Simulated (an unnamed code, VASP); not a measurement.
# B3N2Cl: VASP beside the unnamed code

```
B N Cl
1.0
     3.49755    0.00000    0.00000
     0.00000    3.49755    0.00000
     0.00000    0.00000    5.43303
B N Cl
3 2 1
Direct
  0.00000 0.50000 0.86520
  0.50000 0.00000 0.86520
  0.00000 0.00000 0.61194
  0.00000 0.50000 0.61688
  0.50000 0.00000 0.61688
  0.50000 0.50000 0.04948
```

Alike in both runs: task relaxation of cell and atoms; functional PBE; k mesh 6 × 6 × 4; occupations gaussian, width 0.1 eV; no spin polarisation.

```csv
,VASP,unnamed code
version,VASP 6.6.1,unnamed code
potentials or method,"VASP PAW PBE potentials, release 64 (B, N, Cl)","scalar-relativistic, plane waves, PAW"
plane-wave cutoff (eV),600,420
valence electrons in the cell,26,26
```

VASP gave:

```
gap on the k mesh at the Fermi level, each at its own relaxed structure (eV)  : none
relaxed volume (Å³/atom)                                                      : 11.03
relaxed length of the cell vector where the two differ most in proportion (Å) : 5.444
```

Task: What did the unnamed code give for the same quantities?

Result: gap on the k mesh at the Fermi level, each at its own relaxed structure (eV): none; relaxed volume (Å³/atom): 11.17; relaxed length of the cell vector where the two differ most in proportion (Å): 5.507.

A gap of «none» marks a metal or a gap that the smearing closes.

Run times:

- unnamed code: 32 s of wall time on 1 thread of an Intel Xeon at 2.5 GHz (Skylake/Cascade Lake), started by `dft run input.yaml --threads 1 --pin off --max-ram 2560MiB --backend cpu --events-out ev --progress --plain --runs-dir out`.

Each time is that of a single run on a shared host, so it is rough. The unnamed code's time covers its whole relaxation, of 4 steps. The unnamed code was a development build. These times show the scale of the cost.
